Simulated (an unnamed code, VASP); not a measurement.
## AlGa3N4: VASP beside the unnamed code

```xyz
8
Lattice="5.1241 0.0000 0.0000 0.0000 3.1541 0.0000 -0.0037 0.0000 5.4592" Properties=species:S:1:pos:R:3 pbc="T T T"
Al    0.0010    1.5771    3.6434
Ga    2.5563    1.5771    1.8286
Ga    2.5539    0.0000    4.5394
Ga    5.1226    0.0000    0.9072
N     0.6118    1.5771    1.8568
N     0.5996    0.0000    4.5112
N     3.1785    0.0000    0.9073
N     3.2324    1.5771    3.6430
```

Alike in both runs: task single point; functional PBEsol; k mesh 6 × 8 × 6; occupations gaussian, width 0.02 eV; no spin polarisation.

|  | VASP | unnamed code |
| --- | --- | --- |
| version | VASP 6.6.1 | unnamed code |
| potentials or method | VASP PAW PBE potentials, release 64 (Al, Ga_d, N) | scalar-relativistic, plane waves, PAW |
| plane-wave cutoff (eV) | 520 | 420 |
| valence electrons in the cell | 62 | 62 |

```tsv
	VASP	unnamed code	unnamed code less VASP
gap on the k mesh at the Fermi level (eV)	2.45	2.43	-0.019
least direct gap on the mesh (eV)	2.45	2.43	-0.019
pressure (GPa)	1.9	2.1	+0.15
rms of the force components (eV/Å)	0.005	0.001	-0.0039
```

VASP's potentials were made for PBE, not for PBEsol. Atom by atom the forces differ by 0.004 eV/Å (rms over components).

Cost of the runs:

- unnamed code: 36 s of wall time on 2 threads of a virtual AMD Turin (Zen 5), started by `dft run input.yaml --threads 2 --pin off --max-ram 5120MiB --backend cpu --events-out ev --progress --plain --runs-dir out`.

Each run was timed once on a shared host, so it is rough. A run may also have computed things that aren't shown. The unnamed code was a development build. These times show the scale of the cost.
